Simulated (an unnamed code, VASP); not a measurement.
# K2S in VASP and in the unnamed code

```
K S
1.0
     0.00000    3.70694    3.70694
     3.70694    0.00000    3.70694
     3.70694    3.70694    0.00000
K S
2 1
Cartesian
  1.8535 1.8535 1.8535
  5.5604 5.5604 5.5604
  0.0000 0.0000 0.0000
```

Alike in both runs: task single point; functional PBEsol; k mesh 6 × 6 × 6; occupations fermi-dirac, width 0.05 eV; no spin polarisation.

```csv
,VASP,unnamed code
version,VASP 6.6.1,unnamed code
potentials or method,"VASP PAW PBE potentials, release 64 (K_sv, S), cutoff 500 eV","all-electron LAPW, scalar-relativistic"
```

```tsv
	VASP	unnamed code	unnamed code less VASP
gap on the k mesh at the Fermi level (eV)	2.27	2.27	+0.001
least direct gap on the mesh (eV)	2.47	2.47	+0.003
pressure (GPa)	-0.5	-0.6	-0.04
```

VASP's potentials were made for PBE, not for PBEsol. The unnamed code ran all-electron here, and VASP with PAW potentials.

How long it took:

- unnamed code: 2.1 s of wall time on 2 threads of an Arm Neoverse V2, started by `dft run input.yaml --threads 2 --pin off --max-ram 8192MiB --backend cpu --events-out ev --progress --plain --runs-dir out`.

Each time is that of a single run on a host shared with other jobs, which can slow it. A time includes anything else that the run computed. The unnamed code was a development build.
